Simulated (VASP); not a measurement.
Here is a VASP 6.6.1 calculation.

Contents of INCAR:

```
  PREC = Accurate
  ENCUT = 500
  EDIFF = 1E-6
  ISMEAR = 0
  SIGMA = 0.02
  LREAL = False
  LASPH = True
  NELM = 120
  ALGO = Normal
  ISIF = 2
  LWAVE = False
  LCHARG = True
  GGA = PS
  LELF = True
  LVHAR = True
  NBANDS = 15
  GGA_COMPAT = False
```

The input KPOINTS:

```
regular mesh
0
Gamma
  6 6 6
```

Contents of POSCAR:

```
CsCl
1.0
    0.0000000000      3.4483987971      3.4483987971
    3.4483987971      0.0000000000      3.4483987971
    3.4483987971      3.4483987971      0.0000000000
Cs Cl
1 1
Direct
    0.0000000000      0.0000000000      0.0000000000
    0.5000000000      0.5000000000      0.5000000000
```

Potentials or basis: VASP PAW PBE potentials, release 64 (Cs_sv, Cl).

The run is started by

```bash
$ cat potpaw_PBE.64/Cs_sv/POTCAR potpaw_PBE.64/Cl/POTCAR > POTCAR
$ mpirun -np 1 vasp_std > vasp.out
```

(1) What does it give for the band gap on the k mesh?

(2) Predict the pressure.

## Answers

(1) 4.88 eV, indirect (least direct gap 4.93 eV).

(2) 0.0 GPa.

Caveat: the PAW data sets were made with another functional, which shifts forces and pressure a little; spin-orbit coupling is left out, which moves the levels of the heavy elements.

Timing: the PBEsol single point behind this (2 atoms in its input) took 19 s of wall time on one MPI rank of Intel Xeon Platinum 8259CL (Skylake/Cascade Lake). The host was shared with other jobs, which can slow a run.
